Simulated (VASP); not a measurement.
# H7C2SN (Cc) in VASP: further runs

The runs below take H7C2SN through single point, relaxation of cell and atoms, with PBE+D3(BJ).

All numbers are computed with VASP 6.6.1; they aren't measurements. Logs are shortened: lines on timing, memory, paths and dates and some standing lists are left out, and cuts for length are marked.

### Step 1. The cell of the first run

Symmetry: Cc, No. 9, monoclinic system. Conventional cell: a = 5.177 Å, b = 9.305 Å, c = 8.740 Å, α = 90.00°, β = 100.24°, γ = 90.00°. H (site symmetry 1) has 1 C at 1.10 Å within 1.5 Å. Within 1.5 Å of H (site symmetry 1) lie 1 C at 1.10 Å. H (site symmetry 1) has 1 C at 1.10 Å within 1.5 Å. Within 1.5 Å of H (site symmetry 1) lie 1 C at 1.10 Å. H (site symmetry 1) has 1 N at 1.06 Å within 1.4 Å. Within 1.4 Å of H (site symmetry 1) lie 1 N at 1.06 Å. H (site symmetry 1) has 1 N at 1.06 Å within 1.4 Å. Within 1.6 Å of C (site symmetry 1) lie 2 H at 1.10 Å and 1 C at 1.52 Å.

### Step 2. Single point, PBE+D3(BJ)

Input file INCAR:

```
ALGO     = Normal         # electronic algorithm
EDIFF    = 1E-6           # SCF threshold, eV
ENCUT    = 520            # plane-wave cutoff, eV
GGA      = PE             # functional
ISIF     = 2              # what is computed and relaxed
ISMEAR   = 0              # smearing method
IVDW     = 12             # dispersion correction
LASPH    = T              # aspherical terms in the spheres
LCHARG   = F              # write CHGCAR
LREAL    = Auto         
LWAVE    = F              # write WAVECAR
NBANDS   = 43             # bands
NELM     = 100            # most SCF steps
PREC     = Accurate       # precision mode
SIGMA    = 0.02           # smearing width, eV
```

Input file KPOINTS:

```
k-points
0
Gamma
  4 4 4
```

Input file POSCAR:

```
H7C2SN
1.0
    2.5883894808     -4.6525839845      0.0153897165
    2.5883894808      4.6525839845      0.0153897165
   -1.6044686474      0.0000000000      8.5919316524
H C S N
14 4 2 2
Direct
    0.9855332649      0.1613135029      0.5739646928
    0.1613135029      0.9855332649      0.0739646928
    0.1884988144      0.2504619159      0.4170350536
    0.2504619159      0.1884988144      0.9170350536
    0.8965631063      0.7075618633      0.2979254743
    0.7075618633      0.8965631063      0.7979254743
    0.6916845064      0.6164802861      0.4553836775
    0.6164802861      0.6916845064      0.9553836775
    0.5168327555      0.9332261422      0.3941395238
    0.9332261422      0.5168327555      0.8941395238
    0.4214882122      0.6768462154      0.2333016383
    0.6768462154      0.4214882122      0.7333016383
    0.7208960439      1.0357200386      0.2394315987
    1.0357200386      0.7208960439      0.7394315987
    0.0745876365      0.0756515980      0.4894799766
    0.0756515980      0.0745876365      0.9894799766
    0.8164128318      0.7950278107      0.3866983858
    0.7950278107      0.8164128318      0.8866983858
    0.3399341942      0.0041825354      0.5913940336
    0.0041825354      0.3399341942      0.0913940336
    0.6063439660      0.8647527595      0.3074459450
    0.8647527595      0.6063439660      0.8074459450
```

Potentials or basis: VASP PAW PBE potentials, release 64 (H, C, S, N).

Started as:

```
cat potpaw_PBE.64/H/POTCAR potpaw_PBE.64/C/POTCAR potpaw_PBE.64/S/POTCAR potpaw_PBE.64/N/POTCAR > POTCAR
mpirun -np 1 vasp_std > vasp.out
```

OUTCAR:

```text
EDIFF = 1E-6
   ENCUT = 520
   GGA = PE
   ISIF = 2
   ISMEAR = 0
   IVDW = 12
   LASPH = T
   LREAL = Auto
   NELM = 100
   PREC = Accurate
 IVDW          = 12

 ion  position               nearest neighbor table
   1  0.986  0.161  0.574-  15 1.10
   2  0.161  0.986  0.074-  16 1.10
   3  0.188  0.250  0.417-  15 1.10
   4  0.250  0.188  0.917-  16 1.10
   5  0.897  0.708  0.298-  17 1.10
   6  0.708  0.897  0.798-  18 1.10
   7  0.692  0.616  0.455-  17 1.10
   8  0.616  0.692  0.955-  18 1.10
   9  0.517  0.933  0.394-  21 1.06
  10  0.933  0.517  0.894-  22 1.06
  11  0.421  0.677  0.233-  21 1.06
  12  0.677  0.421  0.733-  22 1.06
  13  0.721  0.036  0.239-  21 1.06
  14  0.036  0.721  0.739-  22 1.06
  15  0.075  0.076  0.489-   3 1.10   1 1.10  17 1.52  19 1.83
  16  0.076  0.075  0.989-   4 1.10   2 1.10  18 1.52  20 1.83
  17  0.816  0.795  0.387-   5 1.10   7 1.10  21 1.49  15 1.52
  18  0.795  0.816  0.887-   6 1.10   8 1.10  22 1.49  16 1.52
  19  0.340  0.004  0.591-  15 1.83
  20  0.004  0.340  0.091-  16 1.83
  21  0.606  0.865  0.307-  13 1.06  11 1.06   9 1.06  17 1.49
  22  0.865  0.606  0.807-  14 1.06  12 1.06  10 1.06  18 1.49

  LATTYP: Found a base centered monoclinic cell.
 ALAT       =     5.1768704630
 B/A-ratio  =     1.7974504163
 C/A-ratio  =     1.6883671787
 COS(beta)  =    -0.1777202461

  Lattice vectors:

 A1 = (   2.5883894808,  -4.6525839845,   0.0153897165)
 A2 = (   2.5883894808,   4.6525839845,   0.0153897165)
 A3 = (  -1.6044686474,   0.0000000000,   8.5919316524)

Analysis of symmetry for initial positions (statically):
=====================================================================
 Subroutine PRICEL returns:
 Original cell was already a primitive cell.

 Routine SETGRP: Setting up the symmetry group for a
 base centered monoclinic supercell.

 Subroutine GETGRP returns: Found  2 space group operations
 (whereof  1 operations were pure point group operations)
 out of a pool of  4 trial point group operations.

The static configuration has the point symmetry C_1 .
 The point group associated with its full space group is C_1h.

Analysis of symmetry for dynamics (positions and initial velocities):
=====================================================================
 Subroutine PRICEL returns:
 Original cell was already a primitive cell.

 Routine SETGRP: Setting up the symmetry group for a
 base centered monoclinic supercell.

 Subroutine GETGRP returns: Found  2 space group operations
 (whereof  1 operations were pure point group operations)
 out of a pool of  4 trial point group operations.

The dynamic configuration has the point symmetry C_1 .
 The point group associated with its full space group is C_1h.

 Subroutine INISYM returns: Found  2 space group operations
 (whereof  1 operations are pure point group operations),
 and found     1 'primitive' translations

----------------------------------------------------------------------------------------

                                     Primitive cell

  volume of cell :     207.1699

  direct lattice vectors                    reciprocal lattice vectors
     2.588389481 -4.652583984  0.015389716     0.192956071 -0.107467163  0.036032871
     2.588389481  4.652583984  0.015389716     0.192956071  0.107467163  0.036032871
    -1.604468647  0.000000000  8.591931652    -0.000691239  0.000000000  0.116259180

  length of vectors
     5.324146380  5.324146380  8.740458178     0.223784727  0.223784727  0.116261235

  position of ions in fractional coordinates (direct lattice)
     0.985533265  0.161313503  0.573964693
     0.161313503  0.985533265  0.073964693
     0.188498814  0.250461916  0.417035054
     0.250461916  0.188498814  0.917035054
     0.896563106  0.707561863  0.297925474
     0.707561863  0.896563106  0.797925474
[... 14 lines left out ...]
     0.606343966  0.864752760  0.307445945
     0.864752760  0.606343966  0.807445945

  ion indices of the primitive-cell ions
   primitive index   ion index
                 1           1
                 2           2
                 3           3
                 4           4
                 5           5
                 6           6
[... 14 lines left out ...]
                21          21
                22          22

----------------------------------------------------------------------------------------

 KPOINTS: k-points

Automatic generation of k-mesh.
 Grid dimensions read from file:
 generate k-points for:    4    4    4

 Generating k-lattice:

  Cartesian coordinates                     Fractional coordinates (reciprocal lattice)
     0.048239018 -0.026866791  0.009008218     0.250000000 -0.000000000  0.000000000
     0.048239018  0.026866791  0.009008218    -0.000000000  0.250000000  0.000000000
    -0.000172810  0.000000000  0.029064795     0.000000000  0.000000000  0.250000000

  Length of vectors
     0.055946182  0.055946182  0.029065309

  Shift w.r.t. Gamma in fractional coordinates (k-lattice)
     0.000000000  0.000000000  0.000000000

 Subroutine IBZKPT returns following result:
 ===========================================

 Found     24 irreducible k-points:

 Following reciprocal coordinates:
            Coordinates               Weight
  0.000000  0.000000  0.000000      1.000000
  0.250000  0.000000  0.000000      4.000000
  0.500000  0.000000  0.000000      2.000000
  0.250000  0.250000  0.000000      2.000000
  0.500000  0.250000 -0.000000      4.000000
 -0.250000  0.250000  0.000000      2.000000
[... 16 lines left out ...]
 -0.250000  0.250000  0.500000      2.000000
  0.500000  0.500000  0.500000      1.000000
   k-points           NKPTS =     24   k-points in BZ     NKDIM =     24   number of bands    NBANDS=     43
   number of dos      NEDOS =    301   number of ions     NIONS =     22
   total plane-waves  NPLWV = 112000
   dimension x,y,z NGX =    40 NGY =   40 NGZ =   70
   dimension x,y,z NGXF=    80 NGYF=   80 NGZF=  140
   ions per type =              14   4   2   2
   NGX,Y,Z   is equivalent  to a cutoff of  12.49, 12.49, 13.31 a.u.
   NGXF,Y,Z  is equivalent  to a cutoff of  24.98, 24.98, 26.63 a.u.
 SYSTEM =  unknown system
   PREC   = accura    normal or accurate (medium, high low for compatibility)
   ISTART =      0    job   : 0-new  1-cont  2-samecut
   ICHARG =      2    charge: 1-file 2-atom 10-const
   ISPIN  =      1    spin polarized calculation?
   LNONCOLLINEAR =      F non collinear calculations
   LSORBIT =      F    spin-orbit coupling
   LASPH  =      T    aspherical Exc in radial PAW
   ENCUT  =  520.0 eV  38.22 Ry    6.18 a.u.   9.90  9.90 16.25*2*pi/ulx,y,z
   NELM   =    100;   NELMIN=  2; NELMDL= -5     # of ELM steps
   EDIFF  = 0.1E-05   stopping-criterion for ELM
   LREAL  =      T    real-space projection
   EDIFFG = 0.1E-04   stopping-criterion for IOM
   NSW    =      0    number of steps for IOM
   IBRION =     -1    ionic relax: 0-MD 1-quasi-New 2-CG
   NFREE  =      0    steps in history (QN), initial steepest desc. (CG)
   ISIF   =      2    stress and relaxation
   ISYM   =      2    0-nonsym 1-usesym 2-fastsym
   POTIM  = 0.5000    time-step for ionic-motion
   TEBEG  =    0.0;   TEEND  =   0.0 temperature during run
   PSTRESS=    0.0 pullay stress
   NELECT =      52.0000    total number of electrons
   NUPDOWN=      -1.0000    fix difference up-down
   EMIN   =  10.00;   EMAX   =-10.00  energy-range for DOS
   EFERMI =   0.00;   METHOD = LEGACY
   ISMEAR =     0;   SIGMA  =   0.02  broadening in eV -4-tet -1-fermi 0-gaus
   EFERMI_NEDOS =   21; number of points for ismear=-14 and -15
   IALGO  =     38    algorithm
   IMIX   =      4    mixing-type and parameters
     AMIX     =   0.40;   BMIX     =  1.00
     AMIX_MAG =   1.60;   BMIX_MAG =  1.00
  volume/ion in A,a.u.               =       9.42        63.55
  Fermi-wavevector in a.u.,A,eV,Ry     =   1.032683  1.951488 14.509722  1.066434
  Thomas-Fermi vector in A             =   2.166893
   LORBIT       =      0    0 simple, 1 ext, 2 COOP (PROOUT), +10 PAW based schemes
   GGA     = PE    functional components
   LHFCALC =     F    Hartree Fock is set to
   AEXX    =    0.0000 exact exchange contribution
   IVDW    =    12    specifies the selected vdW correction
   LEPSILON=     F    determine dielectric tensor
   LRPA    =     F    only Hartree local field effects (RPA)
 non-spin polarized calculation
 Gauss-broadening in eV      SIGMA  =   0.02
  energy-cutoff  :      520.00
  volume of cell :      207.17
 maximum number of plane-waves:      5600
   NGX = 19   NGY = 19   NGZ = 33

 number of electron      52.0000000 magnetization

 Free energy of the ion-electron system (eV)
  ---------------------------------------------------
  ext. energy  EPLUGINS =         0.00000000
  ---------------------------------------------------
  free energy    TOTEN  =      -113.40144308 eV

  energy without entropy =     -113.40144308  energy(sigma->0) =     -113.40144308

 E-fermi :   0.5610     XC(G=0):  -7.8287

 val. band max:        0.3891159532   @ k =   0.5000   0.5000   0.0000
 cond. band min:       4.1288337663   @ k =   0.5000   0.5000   0.0000
 fundamental gap:      3.7397178131
 Fermi energy:         0.5610362767

 k-point     1 :       0.0000    0.0000    0.0000
  band No.  band energies     occupation
      1     -18.6946      2.00000
      2     -18.6358      2.00000
      3     -14.2119      2.00000
      4     -14.0369      2.00000
      5     -11.5979      2.00000
      6     -11.3374      2.00000
[... 30 lines left out ...]
     37       8.2983      0.00000
     38       8.6075      0.00000

 k-point     2 :       0.2500    0.0000    0.0000
  band No.  band energies     occupation
      1     -18.6735      2.00000
      2     -18.6288      2.00000
      3     -14.1705      2.00000
      4     -14.0982      2.00000
      5     -11.5585      2.00000
      6     -11.4074      2.00000
[... 30 lines left out ...]
     37       8.0967      0.00000
     38       8.6376      0.00000
[... 859 lines left out ...]
     37       8.2888      0.00000
     38       8.2888      0.00000

 k-point    24 :       0.5000    0.5000    0.5000
  band No.  band energies     occupation
      1     -18.6370      2.00000
      2     -18.6370      2.00000
      3     -14.2153      2.00000
      4     -14.2153      2.00000
      5     -11.3156      2.00000
      6     -11.3156      2.00000
[... 30 lines left out ...]
     37       8.4703      0.00000
     38       8.4703      0.00000
 [bands above 38 left out]

------------------------ aborting loop because EDIFF is reached ----------------------------------------

 Edisp (eV)   -1.48220

 E8    (eV) :    -0.3759

  FORCE on cell =-STRESS in cart. coord.  units (eV):
  Direction    XX          YY          ZZ          XY          YZ          ZX
  --------------------------------------------------------------------------------------
  -------------------------------------------------------------------------------------
  Total      -0.13723    -0.29354    -0.17351     0.00000     0.00000    -0.00958
  in kB      -1.06125    -2.27014    -1.34187     0.00000     0.00000    -0.07410
  external pressure =       -1.56 kB  Pullay stress =        0.00 kB

 VOLUME and BASIS-vectors are now :
 -----------------------------------------------------------------------------
  energy-cutoff  :      520.00
  volume of cell :      207.17
      direct lattice vectors                 reciprocal lattice vectors
     2.588389481 -4.652583984  0.015389716     0.192956071 -0.107467163  0.036032871
     2.588389481  4.652583984  0.015389716     0.192956071  0.107467163  0.036032871
    -1.604468647  0.000000000  8.591931652    -0.000691239  0.000000000  0.116259180

 POSITION                                       TOTAL-FORCE (eV/Angst)
 -----------------------------------------------------------------------------------
      2.04758     -3.83475      4.94912        -0.002296      0.017442      0.015145
      2.84981      3.83475      0.65315        -0.002296     -0.017442      0.015145
      0.46708      0.28829      3.58989         0.016917      0.004633     -0.012462
     -0.33515     -0.28829      7.88586         0.016917     -0.004633     -0.012462
      3.67409     -0.87934      2.58444         0.001497     -0.015812     -0.012870
      2.87185      0.87934      6.88041         0.001497      0.015812     -0.012870
[... 14 lines left out ...]
      3.31448      1.20227      2.66419        -0.016327      0.036122     -0.030992
      2.51225     -1.20227      6.96016        -0.016327     -0.036122     -0.030992
 -----------------------------------------------------------------------------------
    total drift:                                0.011982     -0.000000     -0.010097

  FREE ENERGIE OF THE ION-ELECTRON SYSTEM (eV)
  ---------------------------------------------------
  free  energy   TOTEN  =      -114.8836401673 eV

  energy  without entropy=     -114.8836401673  energy(sigma->0) =     -114.88364017
```

It took 4.8 min on 1 thread of Oxide Virtual Turin-like, shared host; peak memory 0.37 GiB.

Results:

```yaml
Free_energy: -114.8836 eV
Pressure: -0.2 GPa
Largest_force: 0.096 eV/Å
Band_gap_on_the_k_mesh: 3.74 eV
Dispersion_energy_per_atom: -0.067 eV
```

Forces in eV/Å, atoms in the order of the input:
```
H   -0.002  0.017  0.015
H   -0.002 -0.017  0.015
H    0.017  0.005 -0.012
H    0.017 -0.005 -0.012
H    0.001 -0.016 -0.013
H    0.001  0.016 -0.013
H   -0.017 -0.005  0.011
H   -0.017  0.005  0.011
H   -0.001  0.004  0.000
H   -0.001 -0.004  0.000
H    0.010  0.001  0.007
H    0.010 -0.001  0.007
H   -0.005  0.002  0.003
H   -0.005 -0.002  0.003
C    0.024 -0.081  0.046
C    0.024  0.081  0.046
C    0.001 -0.022  0.008
C    0.001  0.022  0.008
S   -0.013  0.055 -0.033
S   -0.013 -0.055 -0.033
N   -0.016  0.036 -0.031
N   -0.016 -0.036 -0.031
```

A k mesh can miss the band edges. A hybrid or GW would open this gap; PBE tends to underestimate it.

### Step 3. Single point, PBE+D3(BJ)

This run uses another cell than the first one, of 9.46 Å³/atom.

Input file INCAR:

```
PREC = Accurate
ENCUT = 520
EDIFF = 1E-6
ISMEAR = 0
SIGMA = 0.1
LREAL = Auto
LASPH = True
NELM = 60
ALGO = Normal
ISIF = 2
LWAVE = False
LCHARG = False
GGA = PE
IVDW = 12
NBANDS = 43
```

Input file KPOINTS:

```
Automatic mesh
0
Gamma
  4 4 4
```

Input file POSCAR:

```
H7C2SN
1.0
    2.5906184696     -4.6633584864      0.0139441696
    2.5906184696      4.6633584864      0.0139441696
   -1.6107131081      0.0000000000      8.6027644479
H C S N
14 4 2 2
Direct
    0.9827213200      0.1581785115      0.5756746791
    0.1581785115      0.9827213200      0.0756746791
    0.1861169495      0.2527491365      0.4193330486
    0.2527491365      0.1861169495      0.9193330486
    0.8979010292      0.7116435049      0.2974870559
    0.7116435049      0.8979010292      0.7974870559
    0.6906563676      0.6161357875      0.4535941051
    0.6161357875      0.6906563676      0.9535941051
    0.5165043055      0.9339460667      0.3935316843
    0.9339460667      0.5165043055      0.8935316843
    0.4219565918      0.6778863698      0.2330263363
    0.6778863698      0.4219565918      0.7330263363
    0.7206154536      1.0366353284      0.2391694963
    1.0366353284      0.7206154536      0.7391694963
    0.0726484968      0.0758251985      0.4903977289
    0.0758251985      0.0726484968      0.9903977289
    0.8160319836      0.7963496119      0.3862543760
    0.7963496119      0.8160319836      0.8862543760
    0.3388975980      0.0046283881      0.5907235763
    0.0046283881      0.3388975980      0.0907235763
    0.6061042480      0.8658677528      0.3070079132
    0.8658677528      0.6061042480      0.8070079132
```

Potentials or basis: VASP PAW PBE potentials, release 64 (H, C, S, N).

Started as:

```
cat potpaw_PBE.64/H/POTCAR potpaw_PBE.64/C/POTCAR potpaw_PBE.64/S/POTCAR potpaw_PBE.64/N/POTCAR > POTCAR
mpirun -np 1 vasp_std > vasp.out
```

Run time: 4.5 min. Hardware: 1 thread of Oxide Virtual Turin-like, shared host; peak memory 0.37 GiB.

It converged, with:

| Item | Value |
| --- | --- |
| Free energy | -114.8831 eV |
| Pressure | -0.2 GPa |
| Largest force | 0.103 eV/Å |
| Band gap on the k mesh | 3.73 eV |
| Dispersion energy per atom | -0.067 eV |

Forces in eV/Å, atoms in the order of the input:
```
H   -0.005  0.022  0.011
H   -0.005 -0.022  0.011
H    0.019  0.009 -0.014
H    0.019 -0.009 -0.014
H   -0.003 -0.018 -0.016
H   -0.003  0.018 -0.016
H   -0.021 -0.009  0.017
H   -0.021  0.009  0.017
H    0.000  0.002 -0.008
H    0.000 -0.002 -0.008
H   -0.014  0.009 -0.019
H   -0.014 -0.009 -0.019
H   -0.005  0.000  0.000
H   -0.005  0.000  0.000
C    0.023 -0.090  0.044
C    0.023  0.090  0.044
C    0.012  0.002 -0.002
C    0.012 -0.002 -0.002
S   -0.012  0.055 -0.032
S   -0.012 -0.055 -0.032
N    0.005  0.013  0.018
N    0.005 -0.013  0.018
```

Stress tensor (GPa, compression positive):
```
-0.15  0.00  0.00
 0.00 -0.32  0.00
 0.00  0.00 -0.21
```

Levels at points of the mesh, in eV from the valence-band top:
| k point | band 23 | band 24 | band 25 | band 26 | band 27 | band 28 | band 29 | band 30 |
| --- | --- | --- | --- | --- | --- | --- | --- | --- |
| (0.00, 0.00, 0.00) | -0.68 | -0.63 | -0.48 | -0.21 | 4.47 | 4.55 | 5.14 | 5.50 |
| (0.50, 0.00, 0.00) | -0.88 | -0.52 | -0.44 | -0.18 | 4.47 | 4.77 | 4.95 | 5.47 |
| (0.50, 0.50, 0.00) | -0.85 | -0.39 | -0.28 | 0.00 | 3.73 | 4.38 | 5.12 | 5.89 |
| (0.00, 0.00, 0.50) | -0.68 | -0.68 | -0.30 | -0.30 | 4.60 | 4.60 | 5.33 | 5.33 |
| (0.50, 0.00, 0.50) | -0.82 | -0.61 | -0.37 | -0.22 | 4.46 | 4.84 | 5.02 | 5.32 |
| (0.50, 0.50, 0.50) | -0.53 | -0.53 | -0.28 | -0.28 | 4.09 | 4.09 | 5.41 | 5.41 |

A k mesh can miss the band edges. PBE gaps usually lie below the measured ones, often by a third to a half.

(Continued in part 2 of 2.)
